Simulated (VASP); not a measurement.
## AlGaAs2: single point with r2SCAN

Crystal: AlGaAs2.

```xyz
4
Lattice="4.0553 0.0000 0.0000 0.0000 4.0553 0.0000 0.0000 0.0000 5.7184" Properties=species:S:1:pos:R:3 pbc="T T T"
Al    0.0000    0.0000    0.0000
As    0.0000    2.0276    1.4254
As    2.0276    0.0000    4.2929
Ga    2.0276    2.0276    2.8592
```

This cell differs from its parent crystal: volume changed by +3%.

```yaml
Program: VASP 6.6.1
Task: single point
Functional: r2SCAN
Potentials_or_basis: VASP PAW PBE potentials, release 64 (Al, As, Ga_d)
Cutoff: 520 eV
k_mesh: 6 × 6 × 4
Occupations: gaussian, width 0.01 eV
Spin: no spin polarisation
```

```json
{"Pressure": "-2.0 GPa", "Largest force": "0.020 eV/Å", "Band gap on the k mesh": "1.36 eV, direct"}
```

Forces on the atoms (eV/Å):
```
Al   0.000  0.000  0.000
As   0.000  0.000 -0.020
As   0.000  0.000  0.020
Ga   0.000  0.000  0.000
```

Levels at points of the mesh, in eV from the valence-band top:
| k point | band 10 | band 11 | band 12 | band 13 | band 14 | band 15 | band 16 | band 17 |
| --- | --- | --- | --- | --- | --- | --- | --- | --- |
| (0.00, 0.00, 0.00) | -2.41 | -0.02 | 0.00 | 0.00 | 1.36 | 1.88 | 2.52 | 4.33 |
| (0.50, 0.00, 0.00) | -3.03 | -3.03 | -1.09 | -1.02 | 3.20 | 3.56 | 5.99 | 6.11 |
| (0.50, 0.50, 0.00) | -2.38 | -2.38 | -2.38 | -2.38 | 1.81 | 1.84 | 1.84 | 2.84 |
| (0.00, 0.00, 0.50) | -1.59 | -1.59 | -1.38 | -1.38 | 2.37 | 2.81 | 3.83 | 3.94 |
| (0.50, 0.00, 0.50) | -1.04 | -1.00 | -0.92 | -0.91 | 1.36 | 2.41 | 4.85 | 4.88 |
| (0.50, 0.50, 0.50) | -3.35 | -3.21 | -3.00 | -3.00 | 4.86 | 4.86 | 5.06 | 5.80 |

It took 2.6 min on 1 thread of AMD EPYC 9R45 96-Core Processor (Zen 5) (shared host), peak memory 0.22 GiB.

Caveat: the PAW data sets were made with another functional, which shifts forces and pressure a little. A k mesh can miss the band edges.
